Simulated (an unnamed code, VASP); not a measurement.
NaWF3 in VASP and in the unnamed code

The input INCAR:

```
  PREC = Accurate
  ENCUT = 600
  EDIFF = 1E-6
  ISMEAR = 0
  SIGMA = 0.1
  LREAL = F
  LASPH = T
  NELM = 150
  ALGO = Normal
  ISIF = 3
  LWAVE = F
  LCHARG = F
  ISPIN = 2
  MAGMOM = 0 3.36 0.01 0.01 0.01
  LORBIT = 11
  LMAXMIX = 4
  GGA = PE
  IBRION = 2
  NSW = 90
  EDIFFG = -0.04
```

Contents of KPOINTS:

```
regular mesh
0
Gamma
  4 4 4
```

The input POSCAR:

```
NaWF3
1.0
    4.3432899400      0.0000000000      0.0000000000
    0.0000000000      4.3432899400      0.0000000000
    0.0000000000      0.0000000000      4.3432899400
Na W F
1 1 3
Direct
    0.0000000000      0.0000000000      0.0000000000
    0.5000000000      0.5000000000      0.5000000000
    0.5000000000      0.0000000000      0.0000000000
    0.0000000000      0.5000000000      0.0000000000
    0.0000000000      0.0000000000      0.5000000000
```

Input for the unnamed code:

```yaml
crystal:
  lattice:
    - [4.34328994, 0.0, 0.0]
    - [0.0, 4.34328994, 0.0]
    - [0.0, 0.0, 4.34328994]
  atoms:
    - { symbol: Na, position: [0.0, 0.0, 0.0] }
    - { symbol: W, position: [0.5, 0.5, 0.5] }
    - { symbol: F, position: [0.5, 0.0, 0.0] }
    - { symbol: F, position: [0.0, 0.5, 0.0] }
    - { symbol: F, position: [0.0, 0.0, 0.5] }
basis:
  ecutwfc: 420
kpoints:
  mp_grid: { grid: [4, 4, 4] }
hamiltonian:
  xc: pbe
scf:
  occupations: { method: gaussian, width: 0.1 }
  lower_state_search: "off"
output:
  forces: true
  stress: true
  eigenvalues: true
  populations: true
magnetization:
  spin_polarized: true
relax:
  adjacent_minimum: "off"
  f_tol: 0.04
  max_steps: 70
  cell: { stress_tol: 0.4 }
```

Alike in both runs: task relaxation of cell and atoms; functional PBE; k mesh 4 × 4 × 4; occupations gaussian, width 0.1 eV; collinear spin.

|  | VASP | unnamed code |
| --- | --- | --- |
| version | VASP 6.6.1 | unnamed code |
| potentials or method | VASP PAW PBE potentials, release 64 (Na_pv, W_sv, F), cutoff 600 eV | scalar-relativistic, plane waves, PAW |
| valence electrons in the cell | 42 | 44 |

|  | VASP | unnamed code | unnamed code less VASP |
| --- | --- | --- | --- |
| gap on the k mesh at the Fermi level, each at its own relaxed structure (eV) | none | none | - |
| net moment per atom (μB) | 0.80 | 0.80 | 0.000 |
| size of the moment on the site where the two differ most (μB) | 3.16 | 3.05 | -0.113 |
| relaxed volume (Å³/atom) | 13.48 | 13.42 | -0.055 |
| relaxed cell length with the largest relative difference (Å) | 4.069 | 4.064 | -0.0056 |

Site moments also hang on the region over which each program counts them. A gap of «none» marks a metal or a gap that the smearing closes. VASP's potentials hold 42 valence electrons a cell and the unnamed code's 44, so a difference there can come from the potentials and not from the codes. The unnamed code's warnings: no starting moments.

The k mesh is coarse, so the values compare programs but aren't converged. Spin-orbit coupling is off throughout. Noted on VASP's run: the volume moved by over 15 %.

Run times:

|  | VASP | unnamed code |
| --- | --- | --- |
| wall time | not given | 15 s |
| run on | 1 core | 1 thread |
| processor | Intel Xeon 6975P-C (Granite Rapids) | AMD EPYC 7B13 (Zen 3) |
| launch command | `mpirun -np 1 vasp_std > vasp.out` | `dft run input.yaml --threads 1 --pin off --max-ram 2560MiB --backend cpu --events-out ev --progress --plain --runs-dir out` |

Each time is that of a single run on a shared host, so it is rough. The unnamed code's time covers its whole relaxation, of 7 steps. The unnamed code was a development build.
